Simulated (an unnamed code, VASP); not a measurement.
**Two plane-wave programs on Al4Cu**

```
Al Cu
1.0
    -1.55539    1.55539    7.77696
     1.55539   -1.55539    7.77696
     1.55539    1.55539   -7.77696
Al Cu
4 1
Direct
  0.60000 0.60000 0.00000
  0.20000 0.20000 0.00000
  0.80000 0.80000 0.00000
  0.40000 0.40000 0.00000
  0.00000 0.00000 0.00000
```

Alike in both runs: task single point; functional PBE; k mesh 8 × 8 × 8; occupations gaussian, width 0.1 eV; no spin polarisation.

|  | VASP | unnamed code |
| --- | --- | --- |
| version | VASP 6.6.1 | unnamed code |
| potentials or method | VASP PAW PBE potentials, release 64 (Al, Cu) | scalar-relativistic, plane waves, PAW |
| plane-wave cutoff (eV) | 520 | 420 |
| valence electrons in the cell | 23 | 31 |

```csv
,VASP,unnamed code,unnamed code less VASP
gap on the k mesh at the Fermi level (eV),none,none,-
pressure (GPa),3.1,3.1,+0.01
"traceless stress, the component that is largest in VASP (GPa)",2.03,2.05,+0.019
rms of the force components (eV/Å),0.409,0.415,+0.0062
```

Atom by atom the forces differ by 0.006 eV/Å (rms over components). A gap of «none» marks a metal or a gap that the smearing closes. VASP's potentials hold 23 valence electrons a cell and the unnamed code's 31, so a difference there can come from the potentials and not from the codes.

Cost of the runs:

|  | VASP | unnamed code |
| --- | --- | --- |
| wall time | not given | 6.5 s |
| run on | 1 core | 1 thread |
| processor | Intel Xeon 8259CL | Intel Xeon at 2.7 GHz |
| launch command | `mpirun -np 1 vasp_std > vasp.out` | `dft run input.yaml --threads 1 --pin off --max-ram 2560MiB --backend cpu --events-out ev --progress --plain --runs-dir out` |

Each run was timed once on a shared host, so it is rough. A time includes anything else that the run computed. The unnamed code was a development build.
